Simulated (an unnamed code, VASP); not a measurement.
# One calculation of TiSe2, two programs

The input INCAR:

```
SYSTEM = TiSe2
PREC = Accurate
ENCUT = 500
EDIFF = 1E-6
ISMEAR = -1
SIGMA = 0.05
LREAL = .FALSE.
LASPH = .TRUE.
NELM = 120
ALGO = Normal
ISIF = 2
LWAVE = .FALSE.
LCHARG = .FALSE.
NBANDS = 19
GGA_COMPAT = .FALSE.
```

The input KPOINTS:

```
Automatic mesh
0
G
  9 9 5
  0 0 0
```

POSCAR

```
TiSe2
1.0
    3.5360000000      0.0000000000      0.0000000000
   -1.7680000000      3.0622658278      0.0000000000
    0.0000000000      0.0000000000      6.0040000000
Se Ti
2 1
Direct
    0.6666666667      0.3333333333      0.7448000000
    0.3333333333      0.6666666667      0.2552000000
    0.0000000000      0.0000000000      0.0000000000
```

The input input.yaml:

```yaml
crystal:
  lattice:
    - [3.536, 0.0, 0.0]
    - [-1.768, 3.0622658278, 0.0]
    - [0.0, 0.0, 6.004]
  atoms:
    - { symbol: Se, position: [0.6666666667, 0.3333333333, 0.7448] }
    - { symbol: Se, position: [0.3333333333, 0.6666666667, 0.2552] }
    - { symbol: Ti, position: [0.0, 0.0, 0.0] }
hamiltonian:
  xc: lda
  pseudopotentials: { kind: paw }
kpoints:
  mp_grid: { grid: [9, 9, 5] }
scf:
  occupations: { method: fermi_dirac, width: 0.05 }
output:
  forces: true
  stress: true
  eigenvalues: true
```

Alike in both runs: task single point; functional LDA; k mesh 9 × 9 × 5; occupations fermi-dirac, width 0.05 eV; no spin polarisation.

```csv
,VASP,unnamed code
version,VASP 6.6.1,unnamed code
potentials or method,"VASP PAW LDA potentials, release 64 (Se, Ti_sv)",unnamed-code PAW
plane-wave cutoff (eV),500,420
valence electrons in the cell,24,44
```

```tsv
	VASP	unnamed code	unnamed code less VASP
gap on the k mesh at the Fermi level (eV)	none	none	-
pressure (GPa)	-4.6	-4.8	-0.21
traceless stress, the component that is largest in VASP (GPa)	0.74	0.73	-0.011
rms of the force components (eV/Å)	0.116	0.133	+0.0164
```

LDA's correlation is that of Perdew and Zunger in VASP and of Perdew and Wang (1992) in the unnamed code. Atom by atom the forces differ by 0.016 eV/Å (rms over components). A gap of «none» marks a metal or a gap that the smearing closes. VASP's potentials hold 24 valence electrons a cell and the unnamed code's 44, so a difference there can come from the potentials and not from the codes.

How long it took:

|  | VASP | unnamed code |
| --- | --- | --- |
| wall time | not given | 2 s |
| run on | 1 core | 2 threads |
| processor | Intel Xeon 8259CL | Arm Neoverse V2 |
| launch command | `mpirun -np 1 vasp_std > vasp.out` | `dft run input.yaml --threads 2 --pin off --max-ram 5632MiB --backend cpu --events-out ev --progress --plain --runs-dir out` |

Each time is that of a single run on a shared host, so it is rough. A time includes anything else that the run computed. The unnamed code was a development build. These times show the scale of the cost.
